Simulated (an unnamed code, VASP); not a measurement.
# Two plane-wave programs on CdS

```
CELL_PARAMETERS angstrom
0.00000 2.91000 2.91000
2.91000 0.00000 2.91000
2.91000 2.91000 0.00000
ATOMIC_POSITIONS crystal
Cd 0.00000 0.00000 0.00000
S 0.75000 0.75000 0.75000
```

Alike in both runs: task single point; functional PBE; k mesh 10 × 10 × 10; occupations gaussian, width 0.05 eV; no spin polarisation.

|  | VASP | unnamed code |
| --- | --- | --- |
| version | VASP 6.6.1 | unnamed code |
| potentials or method | VASP PAW PBE potentials, release 64 (Cd, S) | scalar-relativistic, plane waves, PAW |
| plane-wave cutoff (eV) | 500 | 420 |
| valence electrons in the cell | 18 | 26 |

VASP gave:

```
gap on the k mesh at the Fermi level (eV) : 1.16
least direct gap on the mesh (eV)         : 1.16
pressure (GPa)                            : 3.7
```

**Question.** What did the unnamed code give for the same quantities?

**Answer.** gap on the k mesh at the Fermi level (eV): 1.16; least direct gap on the mesh (eV): 1.16; pressure (GPa): 3.3.

With one functional, cell and mesh, what is left measures potentials, basis and numerics. VASP's potentials hold 18 valence electrons a cell and the unnamed code's 26, so a difference there can come from the potentials and not from the codes.

Cost of the runs:

- unnamed code: 59 s of wall time on 4 threads of an Arm Neoverse N1, started by `dft run input.yaml --threads 4 --pin off --max-ram 9216MiB --backend cpu --events-out ev --progress --plain --runs-dir out`.

Each run was timed once on a host shared with other jobs, which can slow it. A time includes anything else that the run computed. The unnamed code was a development build. These times show the scale of the cost.
